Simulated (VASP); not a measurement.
# K16Li (a cell with a defect) in VASP: notebook

The runs below take K16Li (a cell with a defect) through single point, with LDA.

All numbers are computed with VASP 6.6.1; they aren't measurements. Logs are shortened: lines on timing, memory, paths and dates and some standing lists are left out, and cuts for length are marked.

## (1) The cell of the first run

The cell holds a defect, 17 atoms: a = 8.952 Å, b = 8.952 Å, c = 8.952 Å, α = 90.00°, β = 90.00°, γ = 90.00°.

## (2) Single point, LDA

The input, INCAR:

```
SYSTEM = K16Li
PREC = Accurate ; ENCUT = 520
EDIFF = 1E-6 ; ISMEAR = -1
SIGMA = 0.15 ; LREAL = Auto
LASPH = .TRUE. ; NELM = 80
ALGO = Normal ; ISIF = 2
LWAVE = .FALSE. ; LCHARG = .TRUE.
GGA = CA ; LELF = .TRUE.
LVHAR = .TRUE. ; NBANDS = 88
```

The input, KPOINTS:

```
regular mesh
0
G
  1 1 1
  0 0 0
```

The input, POSCAR:

```
K16Li
1.0
    8.9520000000      0.0000000000      0.0000000000
    0.0000000000      8.9520000000      0.0000000000
    0.0000000000      0.0000000000      8.9520000000
K Li
16 1
Direct
   -0.1136729223      0.1020554066      0.0986260054
    0.5222408400      0.0031724754      0.1121090259
    0.0274463807      0.4908512064     -0.0137287757
   -0.1187109026     -0.0201630920      0.4473637176
    0.2142984808      0.2853775693      0.2837354781
    0.3773458445      0.5415214477     -0.0506032172
    0.5185768543     -0.2187779267      0.5397006256
    0.6054624665      0.3631925827      0.1760723861
    0.1338695264      0.5267202860      0.4822274352
    0.1874776586      0.7957439678      0.2266979446
    0.2858690795      0.1492068811      0.7088471850
    0.6356121537      0.4023905273      0.5086461126
    0.7078194817      0.7185991957      0.1436662198
    0.7862712243      0.1351876676      0.7321715818
    0.2095397676      0.8593833780      0.8186438785
    0.7853552279      0.6879021448      0.7603887399
    0.6205205541      0.1447497766      0.3876340483
```

Potentials or basis: VASP PAW LDA potentials, release 64 (K_sv, Li_sv).

Command:

```console
$ cat potpaw_LDA.64/K_sv/POTCAR potpaw_LDA.64/Li_sv/POTCAR > POTCAR
$ mpirun -np 1 vasp_gam > vasp.out
```

OUTCAR:

```text
SYSTEM = K16Li
   PREC = Accurate
   ENCUT = 520
   EDIFF = 1E-6
   ISMEAR = -1
   LREAL = Auto
   LASPH = .TRUE.
   NELM = 80
   ISIF = 2
   GGA = CA

 ion  position               nearest neighbor table
   1  0.886  0.102  0.099-   4 3.31   2 3.38  14 3.41   8 3.50   5 3.75  13 3.81
   2  0.522  0.003  0.112-  17 2.91  13 3.05   8 3.36   1 3.38  10 3.67
   3  0.027  0.491  0.986-   6 3.18  16 3.45   5 3.64  10 3.76  13 3.79
   4  0.881  0.980  0.447-  17 2.81  14 3.03   1 3.31  10 3.76   7 3.79
   5  0.214  0.285  0.284-   9 2.89   3 3.64   8 3.70   1 3.75
   6  0.377  0.542  0.949-   3 3.18   8 3.29  15 3.42  10 3.77  13 3.78
   7  0.519  0.781  0.540-  16 3.21  12 3.56  15 3.79   4 3.79
   8  0.605  0.363  0.176-  17 2.73  12 3.01   6 3.29  13 3.32   2 3.36   1 3.50   5 3.70
   9  0.134  0.527  0.482-   5 2.89  10 3.36
  10  0.187  0.796  0.227-   9 3.36   2 3.67  15 3.70   4 3.76   3 3.76   6 3.77
  11  0.286  0.149  0.709-  15 2.86
  12  0.636  0.402  0.509-  17 2.55   8 3.01  14 3.40   7 3.56  16 3.66
  13  0.708  0.719  0.144-   2 3.05   8 3.32  16 3.51   6 3.78   3 3.79   1 3.81
  14  0.786  0.135  0.732-   4 3.03  12 3.40   1 3.41
  15  0.210  0.859  0.819-  11 2.86   6 3.42  10 3.70   7 3.79
  16  0.785  0.688  0.760-   7 3.21   3 3.45  13 3.51  12 3.66
  17  0.621  0.145  0.388-  12 2.55   8 2.73   4 2.81   2 2.91

  LATTYP: Found a simple cubic cell.
 ALAT       =     8.9520000000

  Lattice vectors:

 A1 = (   8.9520000000,   0.0000000000,   0.0000000000)
 A2 = (   0.0000000000,   8.9520000000,   0.0000000000)
 A3 = (   0.0000000000,   0.0000000000,   8.9520000000)

Analysis of symmetry for initial positions (statically):
=====================================================================
 Subroutine PRICEL returns:
 Original cell was already a primitive cell.

 Routine SETGRP: Setting up the symmetry group for a
 simple cubic supercell.

 Subroutine GETGRP returns: Found  1 space group operations
 (whereof  1 operations were pure point group operations)
 out of a pool of 48 trial point group operations.

The static configuration has the point symmetry C_1 .

Analysis of symmetry for dynamics (positions and initial velocities):
=====================================================================
 Subroutine PRICEL returns:
 Original cell was already a primitive cell.

 Routine SETGRP: Setting up the symmetry group for a
 simple cubic supercell.

 Subroutine GETGRP returns: Found  1 space group operations
 (whereof  1 operations were pure point group operations)
 out of a pool of 48 trial point group operations.

The dynamic configuration has the point symmetry C_1 .

 Subroutine INISYM returns: Found  1 space group operations
 (whereof  1 operations are pure point group operations),
 and found     1 'primitive' translations

----------------------------------------------------------------------------------------

                                     Primitive cell

  volume of cell :     717.3981

  direct lattice vectors                    reciprocal lattice vectors
     8.952000000  0.000000000  0.000000000     0.111706881  0.000000000  0.000000000
     0.000000000  8.952000000  0.000000000     0.000000000  0.111706881  0.000000000
     0.000000000  0.000000000  8.952000000     0.000000000  0.000000000  0.111706881

  length of vectors
     8.952000000  8.952000000  8.952000000     0.111706881  0.111706881  0.111706881

  position of ions in fractional coordinates (direct lattice)
     0.886327078  0.102055407  0.098626005
     0.522240840  0.003172475  0.112109026
     0.027446381  0.490851206  0.986271224
     0.881289097  0.979836908  0.447363718
     0.214298481  0.285377569  0.283735478
     0.377345844  0.541521448  0.949396783
[... 9 lines left out ...]
     0.785355228  0.687902145  0.760388740
     0.620520554  0.144749777  0.387634048

  ion indices of the primitive-cell ions
   primitive index   ion index
                 1           1
                 2           2
                 3           3
                 4           4
[... 48 lines left out ...]
   TEBEG  =    0.0;   TEEND  =   0.0 temperature during run
   PSTRESS=    0.0 pullay stress
   NELECT =     147.0000    total number of electrons
   NUPDOWN=      -1.0000    fix difference up-down
   EMIN   =  10.00;   EMAX   =-10.00  energy-range for DOS
   EFERMI =   0.00;   METHOD = LEGACY
   ISMEAR =    -1;   SIGMA  =   0.15  broadening in eV -4-tet -1-fermi 0-gaus
   EFERMI_NEDOS =   21; number of points for ismear=-14 and -15
   IALGO  =     38    algorithm
   IMIX   =      4    mixing-type and parameters
     AMIX     =   0.40;   BMIX     =  1.00
     AMIX_MAG =   1.60;   BMIX_MAG =  1.00
  volume/ion in A,a.u.               =      42.20       284.78
  Fermi-wavevector in a.u.,A,eV,Ry     =   0.965148  1.823865 12.673969  0.931510
  Thomas-Fermi vector in A             =   2.094840
   LORBIT       =      0    0 simple, 1 ext, 2 COOP (PROOUT), +10 PAW based schemes
   GGA     = CA    functional components
   LHFCALC =     F    Hartree Fock is set to
   AEXX    =    0.0000 exact exchange contribution
   IVDW    =     0    specifies the selected vdW correction
   LEPSILON=     F    determine dielectric tensor
   LRPA    =     F    only Hartree local field effects (RPA)
 non-spin polarized calculation
  energy-cutoff  :      520.00
  volume of cell :      717.40
 maximum number of plane-waves:      9691
 NGX is ok and might be reduce to    70

 number of electron     147.0000004 magnetization

 Free energy of the ion-electron system (eV)
  ---------------------------------------------------
  ext. energy  EPLUGINS =         0.00000000
  ---------------------------------------------------
  free energy    TOTEN  =       -12.81868385 eV

  energy without entropy =      -11.78961913  energy(sigma->0) =      -12.30415149

 E-fermi :   1.2788     XC(G=0):  -7.3545

 val. band max:        1.2642785023   @ k =   0.0000   0.0000   0.0000
 cond. band min:       1.3942311187   @ k =   0.0000   0.0000   0.0000
 fundamental gap:      0.1299526164
 Fermi energy:         1.2787686360

 k-point     1 :       0.0000    0.0000    0.0000
  band No.  band energies     occupation
      1     -45.4437      2.00000
      2     -31.0082      2.00000
      3     -31.0009      2.00000
      4     -30.9295      2.00000
      5     -30.8729      2.00000
      6     -30.8474      2.00000
[... 77 lines left out ...]
     84       2.1897      0.00460
     85       2.4420      0.00086
 [bands above 85 left out]

------------------------ aborting loop because EDIFF is reached ----------------------------------------

  FORCE on cell =-STRESS in cart. coord.  units (eV):
  Direction    XX          YY          ZZ          XY          YZ          ZX
  --------------------------------------------------------------------------------------
  -------------------------------------------------------------------------------------
  Total       14.5265994     21.8985394     19.0197408     -0.8464399     -1.4372154      0.9446820
  in kB       32.4425007     48.9063792     42.4771095     -1.8903685     -3.2097576      2.1097743
  external PRESSURE =      41.2753298 kB  Pullay stress =       0.0000000 kB

 VOLUME and BASIS-vectors are now :
 -----------------------------------------------------------------------------
  energy-cutoff  :      520.00
  volume of cell :      717.40
      direct lattice vectors                 reciprocal lattice vectors
     8.952000000  0.000000000  0.000000000     0.111706881  0.000000000  0.000000000
     0.000000000  8.952000000  0.000000000     0.000000000  0.111706881  0.000000000
     0.000000000  0.000000000  8.952000000     0.000000000  0.000000000  0.111706881

 POSITION                                       TOTAL-FORCE (eV/Angst)
 -----------------------------------------------------------------------------------
      7.93440      0.91360      0.88290         0.612169      0.033158     -0.317177
      4.67510      0.02840      1.00360        -0.787643     -0.098801     -0.616874
      0.24570      4.39410      8.82910        -0.383649     -0.355752     -0.119719
      7.88930      8.77150      4.00480         0.892515     -0.533895      0.022875
      1.91840      2.55470      2.54000         0.166422     -0.774727     -0.228658
      3.37800      4.84770      8.49900         0.450417     -0.238696     -0.435790
[... 9 lines left out ...]
      7.03050      6.15810      6.80700         0.220390      0.000641      0.053300
      5.55490      1.29580      3.47010        -0.587364     -0.867437      0.362234
 -----------------------------------------------------------------------------------
    total drift:                               -0.011426     -0.009777      0.011718

  FREE ENERGIE OF THE ION-ELECTRON SYSTEM (eV)
  ---------------------------------------------------
  free  energy   TOTEN  =       -12.8186838497 eV

  energy  without entropy=      -11.7896191251  energy(sigma->0) =      -12.30415149
```

Run time: 88 s. Hardware: 1 thread of Intel Xeon 8481C, shared host; peak memory 0.48 GiB.

Results:

* Free energy: -12.8187 eV
* Largest force: 1.108 eV/Å
* Band gap on the k mesh: zero (an odd number of electrons rules out a gap without spin polarisation)

Forces on the atoms (eV/Å):
```
K    0.612  0.033 -0.317
K   -0.788 -0.099 -0.617
K   -0.384 -0.356 -0.120
K    0.893 -0.534  0.023
K    0.166 -0.775 -0.229
K    0.450 -0.239 -0.436
K   -0.461  0.300 -0.263
K    0.153  0.529 -0.863
K   -0.425  0.305  0.757
K    0.073  0.307  0.203
K    0.286  0.811 -0.254
K   -0.032  0.771  0.792
K    0.328 -0.150  0.354
K   -0.076  0.322  0.561
K   -0.429 -0.360 -0.008
K    0.220  0.001  0.053
Li  -0.587 -0.867  0.362
```

Caveat: the k points lie up to 0.70 Å⁻¹ apart, too coarse for converged energies and pressures of a metal; the cutoff is under 1.25 times the usual one of these potentials, so pressure, stress and relaxed cells hold a basis-set (Pulay) error; the atoms stand as in a frame of molecular dynamics.

## (3) Single point, LDA

The input, INCAR:

```
SYSTEM = K16Li
PREC     = Accurate       ! precision mode
ENCUT    = 520            ! plane-wave cutoff, eV
EDIFF    = 1E-6           ! SCF threshold, eV
ISMEAR   = -1             ! smearing method
SIGMA    = 0.15           ! smearing width, eV
LREAL    = Auto         
LASPH    = .True.         ! aspherical terms in the spheres
NELM     = 100            ! most SCF steps
ALGO     = Normal         ! electronic algorithm
ISIF     = 2              ! what is computed and relaxed
LWAVE    = .False.        ! write WAVECAR
LCHARG   = .False.        ! write CHGCAR
GGA      = CA             ! functional
NBANDS   = 88             ! bands
```

The input, KPOINTS:

```
Automatic mesh
0
Gamma
  1 1 1
  0 0 0
```

The input, POSCAR:

```
K16Li
1.0
    8.9520000000      0.0000000000      0.0000000000
    0.0000000000      8.9520000000      0.0000000000
    0.0000000000      0.0000000000      8.9520000000
K Li
16 1
Direct
   -0.0550268097      0.1037868633      0.0242403932
    0.5327077748      0.0025134048      0.0574508490
    0.0386058981      0.4578641644      0.0106903485
   -0.1308646113     -0.0005697051      0.4405719392
    0.1703976765      0.2839588919      0.3465705987
    0.3950402145      0.4977100089     -0.0715370867
    0.5236706881     -0.2125223414      0.5497654155
    0.6760947274      0.3738941019      0.1375893655
    0.1251228776      0.5893766756      0.5470397676
    0.2026362824      0.8256367292      0.2663873995
    0.2856233244      0.1524575514      0.6960790885
    0.6590147453      0.3961014298      0.5331881144
    0.7564008043      0.7075290438      0.1081322609
    0.7973525469      0.1786081323      0.7408176944
    0.2098748883      0.8281277927      0.8272788204
    0.7566800715      0.7903261841      0.7754356568
    0.5449508490      0.1120978552      0.4050491510
```

Potentials or basis: VASP PAW LDA potentials, release 64 (K_sv, Li_sv).

Command:

```console
$ cat potpaw_LDA.64/K_sv/POTCAR potpaw_LDA.64/Li_sv/POTCAR > POTCAR
$ mpirun -np 1 vasp_gam > vasp.out
```

It took 48 s on 1 thread of Intel Xeon 8481C, shared host; peak memory 0.48 GiB.

The run converged. Its results:

```yaml
Free_energy: -13.5125 eV
Largest_force: 0.929 eV/Å
Band_gap_on_the_k_mesh: zero (an odd number of electrons rules out a gap without spin polarisation)
```

Forces on the atoms (eV/Å):
```
K    0.521 -0.524  0.563
K   -0.547  0.179 -0.021
K    0.093  0.296 -0.229
K    0.416 -0.270 -0.362
K    0.317 -0.134 -0.238
K    0.281 -0.096 -0.083
K   -0.468 -0.197 -0.571
K   -0.288 -0.336  0.353
K   -0.433 -0.240  0.125
K    0.199  0.056 -0.210
K    0.120  0.289  0.036
K   -0.158  0.786 -0.083
K    0.091  0.293  0.830
K   -0.092  0.315 -0.017
K   -0.199  0.065  0.196
K    0.534 -0.420 -0.089
Li  -0.389 -0.061 -0.198
```

Levels at points of the mesh, in eV from the Fermi level:
```tsv
k point	band 70	band 71	band 72	band 73	band 74	band 75
(0.00, 0.00, 0.00)	-0.98	-0.91	-0.87	0.01	0.16	0.19
```

Caveat: the k points lie up to 0.70 Å⁻¹ apart, too coarse for converged energies and pressures of a metal; the cutoff is under 1.25 times the usual one of these potentials, so pressure, stress and relaxed cells hold a basis-set (Pulay) error.

## (4) Single point, LDA

The input, INCAR:

```
SYSTEM = K16Li
PREC = Accurate
ENCUT = 520
EDIFF = 1E-6
ISMEAR = -1
SIGMA = 0.15
LREAL = Auto
LASPH = .True.
NELM = 100
ALGO = Normal
ISIF = 2
LWAVE = .False.
LCHARG = .False.
GGA = CA
NBANDS = 88
```

The input, KPOINTS:

```
regular mesh
0
Gamma
  1 1 1
  0 0 0
```

The input, POSCAR:

```
K16Li
1.0
    8.9520000000      0.0000000000      0.0000000000
    0.0000000000      8.9520000000      0.0000000000
    0.0000000000      0.0000000000      8.9520000000
K Li
16 1
Direct
   -0.1936885612      0.0567582663      0.0919906166
    0.4792336908      0.0291108132      0.0197721180
    0.0078418231      0.4437444147      0.0451519214
   -0.1091934763     -0.0147117962      0.4619638070
    0.2710567471      0.2740951743      0.2877569258
    0.3796916890      0.5089253798     -0.0843163539
    0.4988047364     -0.2534517426      0.4607238606
    0.6390527256      0.4142761394      0.1574955317
    0.1506367292      0.5193029491      0.4874106345
    0.1697162645      0.8455428954      0.2447721180
    0.2332886506      0.1889298481      0.6599419124
    0.6774575514      0.4468833780      0.4810098302
    0.7744414656      0.7118856122      0.1485478105
    0.7991286863      0.1350424486      0.7213583557
    0.1346849866      0.8855451296      0.8184092940
    0.7684204647      0.6627680965      0.8104334227
    0.5308646113      0.0627345845      0.4341599643
```

Command:

```console
$ cat potpaw_LDA.64/K_sv/POTCAR potpaw_LDA.64/Li_sv/POTCAR > POTCAR
$ mpirun -np 1 vasp_gam > vasp.out
```

Run time: 89 s. Hardware: 1 thread of Intel Xeon 8481C, shared host; peak memory 0.48 GiB.

The run converged. Its results:

```
Free energy            : -12.9042 eV
Largest force          : 1.031 eV/Å
Band gap on the k mesh : zero (an odd number of electrons rules out a gap without spin polarisation)
```

Forces in eV/Å, atoms in the order of the input:
```
K    0.617  0.476  0.189
K   -0.499 -0.187 -0.285
K    0.443 -0.375 -0.257
K    0.258 -0.367 -0.439
K   -0.031 -0.382 -0.458
K   -0.080  0.225 -0.316
K   -0.334  0.108  0.299
K   -0.348 -0.828 -0.260
K   -0.589  0.505  0.419
K    0.319 -0.089 -0.165
K    0.383  0.090  0.275
K    0.276 -0.546  0.718
K   -0.028  0.566  0.538
K   -0.531  0.665  0.582
K    0.129 -0.508  0.079
K   -0.006  0.144 -0.770
Li   0.024  0.504 -0.149
```

Levels at points of the mesh, in eV from the Fermi level:
| k point | band 70 | band 71 | band 72 | band 73 | band 74 | band 75 |
| --- | --- | --- | --- | --- | --- | --- |
| (0.00, 0.00, 0.00) | -1.00 | -0.95 | -0.86 | 0.10 | 0.11 | 0.15 |

Caveat: the k points lie up to 0.70 Å⁻¹ apart, too coarse for converged energies and pressures of a metal; the cutoff is under 1.25 times the usual one of these potentials, so pressure, stress and relaxed cells hold a basis-set (Pulay) error; the atoms stand as in a frame of molecular dynamics.

## (5) Single point, LDA

The input, INCAR:

```
SYSTEM = K16Li
PREC = Accurate
ENCUT = 520
EDIFF = 1E-7
ISMEAR = -1
SIGMA = 0.15
LREAL = Auto
LASPH = .TRUE.
NELM = 100
ALGO = Normal
ISIF = 2
LWAVE = .FALSE.
LCHARG = .TRUE.
LELF = .TRUE.
LVHAR = .TRUE.
NBANDS = 88
```

The input, KPOINTS:

```
Automatic mesh
0
G
  1 1 1
  0 0 0
```

The input, POSCAR:

```
K16Li
1.0
    8.9520000000      0.0000000000      0.0000000000
    0.0000000000      8.9520000000      0.0000000000
    0.0000000000      0.0000000000      8.9520000000
K Li
16 1
Direct
   -0.0263739946      0.0037645219      0.0730227882
    0.5027368186     -0.0375670241     -0.0763181412
    0.0166443253      0.5017426273     -0.0147676497
   -0.0495196604     -0.0770665773      0.5078306524
    0.1801050045      0.3927725648      0.2828083110
    0.4768431635      0.5784964254     -0.0500781948
    0.4665996425     -0.0911528150      0.5649910634
    0.6808981233      0.2556076854      0.1922475424
    0.0520330652      0.5138851653      0.6070933870
    0.3045799821      0.7078641644      0.2140415550
    0.3407841823      0.2684539768      0.6293118856
    0.5528485255      0.4915996425      0.4961126005
    0.7483467382      0.7433199285      0.2971179625
    0.7855563003      0.1988605898      0.7512399464
    0.1732908847      0.8472296693      0.7172922252
    0.7654043789      0.6897229669      0.8238382484
    0.3905160858      0.0402815013      0.2581210903
```

Command:

```console
$ cat potpaw_LDA.64/K_sv/POTCAR potpaw_LDA.64/Li_sv/POTCAR > POTCAR
$ mpirun -np 1 vasp_gam > vasp.out
```

It took 71 s on 1 thread of Intel Xeon 8481C, shared host; peak memory 0.48 GiB.

Results (log left out):

```yaml
Free_energy: -13.2217 eV
Largest_force: 0.974 eV/Å
Band_gap_on_the_k_mesh: zero (an odd number of electrons rules out a gap without spin polarisation)
```

Forces in eV/Å, atoms in the order of the input:
```
K    0.463  0.020 -0.076
K   -0.066  0.526  0.471
K    0.049 -0.235  0.147
K   -0.151  0.778 -0.534
K   -0.081 -0.941 -0.095
K   -0.264 -0.925 -0.153
K    0.629 -0.045 -0.452
K    0.045  0.141  0.182
K   -0.274 -0.225 -0.344
K   -0.422  0.560  0.380
K   -0.291 -0.398  0.595
K    0.331  0.154  0.037
K   -0.076 -0.211 -0.497
K    0.014  0.186 -0.162
K    0.181 -0.100  0.763
K    0.123  0.346 -0.283
Li  -0.208  0.369  0.021
```

Levels at points of the mesh, in eV from the Fermi level:
| k point | band 69 | band 70 | band 71 | band 72 | band 73 | band 74 | band 75 | band 76 |
| --- | --- | --- | --- | --- | --- | --- | --- | --- |
| (0.00, 0.00, 0.00) | -0.93 | -0.92 | -0.87 | -0.81 | 0.02 | 0.10 | 0.15 | 0.20 |

Caveat: the k points lie up to 0.70 Å⁻¹ apart, too coarse for converged energies and pressures of a metal; the cutoff is under 1.25 times the usual one of these potentials, so pressure, stress and relaxed cells hold a basis-set (Pulay) error.

## (6) The runs side by side

```csv
cell,gap on the mesh (eV),largest force (eV/Å)
"as given, atomic positions A",none,1.11
"as given, atomic positions B",none,0.93
"as given, atomic positions C",none,1.03
"as given, atomic positions D",none,0.97
```

Alike in all rows: task single point; level LDA; potentials or basis VASP PAW LDA potentials, release 64 (K_sv, Li_sv); no spin polarisation; k mesh 1 × 1 × 1; cutoff (eV) 520; smearing fermi-dirac 0.15 eV.

Caveats: all runs use coarse meshes; the cutoff is under 1.25 times the usual one of these potentials, so pressure, stress and relaxed cells hold a basis-set (Pulay) error; the atoms stand as in a frame of molecular dynamics (at least some runs).

Absolute energies hang on the potentials; compare differences alone.

The gap in the log of VASP goes by the Fermi energy; the results here count the filled bands.